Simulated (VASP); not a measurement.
Set up this calculation in VASP 6.6.1, as the native input.

| Quantity | Value |
| --- | --- |
| Task | single point |
| Functional | PBE |
| Potentials or basis | VASP PAW PBE potentials, release 64 (Fe_sv, O) |
| Cutoff | 600 eV |
| k mesh | 14 × 14 × 14 |
| Occupations | gaussian, width 0.05 eV |
| Spin | no spin polarisation |
| Dipole correction | no |
| Second run | valence_matched |
| Further INCAR settings | ALGO = Normal; EDIFF = 1e-06; NBANDS = 18 |

The structure of FeO (Wuestite) lies in POSCAR:

```
FeO
1.0
    0.0000000000      2.0451956301      2.0451956301
    2.0451956301      0.0000000000      2.0451956301
    2.0451956301      2.0451956301      0.0000000000
Fe O
1 1
Direct
    0.0000000000      0.0000000000      0.0000000000
    0.5000000000      0.5000000000      0.5000000000
```

These files were run (other wordings do the same):

INCAR

```
SYSTEM = FeO
PREC     = Accurate       ! precision mode
ENCUT    = 600            ! plane-wave cutoff, eV
EDIFF    = 1E-6           ! SCF threshold, eV
ISMEAR   = 0              ! smearing method
SIGMA    = 0.05           ! smearing width, eV
LREAL    = .FALSE.        ! projectors in reciprocal space
LASPH    = .TRUE.         ! aspherical terms in the spheres
NELM     = 120            ! most SCF steps
ALGO     = Normal         ! electronic algorithm
ISIF     = 2              ! what is computed and relaxed
LWAVE    = .FALSE.        ! write WAVECAR
LCHARG   = .TRUE.         ! write CHGCAR
GGA      = PE             ! functional
LELF     = .TRUE.         ! ELF
LVHAR    = .TRUE.       
NBANDS   = 18             ! bands
GGA_COMPAT= .FALSE.
```

KPOINTS

```
Automatic mesh
0
G
  14 14 14
  0 0 0
```

Potentials or basis: VASP PAW PBE potentials, release 64 (Fe_sv, O).

Command:

```sh
$ cat potpaw_PBE.64/Fe_sv/POTCAR potpaw_PBE.64/O/POTCAR > POTCAR
$ mpirun -np 1 vasp_std > vasp.out
```

It gave:

| Property | Result |
| --- | --- |
| Pressure | -2.6 GPa |
| Band gap on the k mesh | zero (band 11 reaches 11.64 eV, above the bottom of band 12 at 10.54 eV) |

Caveat: the run has no spin polarisation; semilocal functionals often make such compounds metallic where correlation or magnetic order opens a gap, which also shifts bond lengths.

Run time: 36 s on 1 thread of AMD EPYC 9R45 (Zen 5) (shared host), peak memory 0.13 GiB.
